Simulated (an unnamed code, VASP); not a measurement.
## ZnSiP2: VASP beside the unnamed code

The input INCAR:

```
PREC = Accurate
ENCUT = 500
EDIFF = 1E-6
ISMEAR = -1
SIGMA = 0.05
LREAL = False
LASPH = True
NELM = 120
ALGO = Normal
ISIF = 2
LWAVE = False
LCHARG = False
GGA = PS
NBANDS = 36
GGA_COMPAT = False
```

KPOINTS

```
Automatic mesh
0
Gamma
  7 7 7
```

POSCAR

```
ZnSiP2
1.0
   -2.7044964916      2.7044964916      5.2646676057
    2.7044964916     -2.7044964916      5.2646676057
    2.7044964916      2.7044964916     -5.2646676057
Zn P Si
2 4 2
Direct
    0.7500000000      0.2500000000      0.5000000000
    0.0000000000      0.0000000000      0.0000000000
    0.1423012000      0.6250000000      0.0173012000
    0.6076988000      0.1250000000      0.9826988000
    0.8750000000      0.8576988000      0.4826988000
    0.3750000000      0.3923012000      0.5173012000
    0.2500000000      0.7500000000      0.5000000000
    0.5000000000      0.5000000000      0.0000000000
```

input.yaml

```yaml
crystal:
  lattice:
    - [-2.7044964916, 2.7044964916, 5.2646676057]
    - [2.7044964916, -2.7044964916, 5.2646676057]
    - [2.7044964916, 2.7044964916, -5.2646676057]
  atoms:
    - { symbol: Zn, position: [0.75, 0.25, 0.5] }
    - { symbol: Zn, position: [0.0, 0.0, 0.0] }
    - { symbol: P, position: [0.1423012, 0.625, 0.0173012] }
    - { symbol: P, position: [0.6076988, 0.125, 0.9826988] }
    - { symbol: P, position: [0.875, 0.8576988, 0.4826988] }
    - { symbol: P, position: [0.375, 0.3923012, 0.5173012] }
    - { symbol: Si, position: [0.25, 0.75, 0.5] }
    - { symbol: Si, position: [0.5, 0.5, 0.0] }
kpoints:
  mp_grid: { grid: [7, 7, 7] }
scf:
  occupations: { method: fermi_dirac, width: 0.05 }
hamiltonian:
  xc: pbesol
  pseudopotentials: { kind: all_electron, lapw: { basis_error: 0.001 } }
output:
  forces: true
  stress: true
  eigenvalues: true
```

Change from the starting cell: volume scaled by 1.02.

Alike in both runs: task single point; functional PBEsol; k mesh 7 × 7 × 7; occupations fermi-dirac, width 0.05 eV; no spin polarisation.

|  | VASP | unnamed code |
| --- | --- | --- |
| version | VASP 6.6.1 | unnamed code |
| potentials or method | VASP PAW PBE potentials, release 64 (Zn, P, Si), cutoff 500 eV | all-electron LAPW, scalar-relativistic |

The unnamed code gave:

- gap on the k mesh at the Fermi level (eV): 1.23
- least direct gap on the mesh (eV): 1.23
- pressure (GPa): -2.4
- rms of the force components (eV/Å): 0.047

What did VASP give for the same quantities?

gap on the k mesh at the Fermi level (eV): 1.23; least direct gap on the mesh (eV): 1.23; pressure (GPa): -2.3; rms of the force components (eV/Å): 0.040.

VASP's potentials were made for PBE, not for PBEsol. Atom by atom the forces differ by 0.007 eV/Å (rms over components). The unnamed code ran all-electron here, and VASP with PAW potentials.

Cost of the runs:

- unnamed code: 61 s of wall time on 4 threads of an Intel Xeon Platinum 8375C (Ice Lake), started by `dft run input.yaml --threads 4 --pin off --max-ram 12288MiB --backend cpu --events-out ev --progress --plain --runs-dir out`.

Each run was timed once on a host shared with other jobs, which can slow it. A time includes anything else that the run computed. The unnamed code was a development build. These times show the scale of the cost.
